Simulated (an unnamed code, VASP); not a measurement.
B: VASP beside the unnamed code

INCAR

```
  ALGO = Normal
  EDIFF = 1E-6
  ENCUT = 520
  GGA = CA
  ISIF = 2
  ISMEAR = -1
  LASPH = True
  LCHARG = False
  LREAL = False
  LWAVE = False
  NBANDS = 10
  NELM = 60
  PREC = Accurate
  SIGMA = 0.1
```

KPOINTS

```
k-points
0
Gamma
  24 24 5
```

The input POSCAR:

```
B
1.0
    1.6962388030      0.0000000000      0.0000000000
   -0.8481194015      1.4689858943      0.0000000000
    0.0000000000      0.0000000000      6.9341498130
B
2
Direct
    0.3333333333      0.6666666667      0.2500000000
    0.6666666667      0.3333333333      0.7500000000
```

Input for the unnamed code:

```yaml
crystal:
  lattice:
    - [1.696238803, 0.0, 0.0]
    - [-0.8481194015, 1.4689858943, 0.0]
    - [0.0, 0.0, 6.934149813]
  atoms:
    - { symbol: B, position: [0.3333333333, 0.6666666667, 0.25] }
    - { symbol: B, position: [0.6666666667, 0.3333333333, 0.75] }
hamiltonian:
  xc: lda
  pseudopotentials:
    kind: paw
    paw:
      B: "pseudopotentials/B.paw"
basis:
  ecutwfc: 420
  fft_grid_basis: typed
kpoints:
  mp_grid: { grid: [24, 24, 5], shift: [0, 0, 0] }
magnetization:
  spin_polarized: false
scf:
  occupations: { method: fermi_dirac, width: 0.1 }
  lower_state_search: "off"
output:
  stress: true
```

Alike in both runs: task single point; functional LDA; k mesh 24 × 24 × 5; occupations fermi-dirac, width 0.1 eV; no spin polarisation.

|  | VASP | unnamed code |
| --- | --- | --- |
| version | VASP 6.6.1 | unnamed code |
| potentials or method | VASP PAW LDA potentials, release 64 (B), cutoff 520 eV | plane waves (420 eV) with PAW, scalar-relativistic |
| valence electrons in the cell | 6 | 6 |

The unnamed code gave:

- pressure (GPa): -0.5
- traceless stress, the component that is largest in VASP (GPa): -0.02

What did VASP give for the same quantities?

Pressure (GPa): -0.4; traceless stress, the component that is largest in VASP (GPa): -0.23.

LDA's correlation is that of Perdew and Zunger in VASP and of Perdew and Wang (1992) in the unnamed code.

Cost of the runs:

|  | VASP | unnamed code |
| --- | --- | --- |
| wall time | not given | 0.87 s |
| run on | 1 core | 2 threads |
| processor | Intel Xeon 6975P-C (Granite Rapids) | Arm Neoverse V1 |
| launch command | `mpirun -np 1 vasp_std > vasp.out` | not recorded |

Each time is that of a single run on a host shared with other jobs, which can slow it. A time includes anything else that the run computed. The unnamed code was a development build. These times show the scale of the cost.
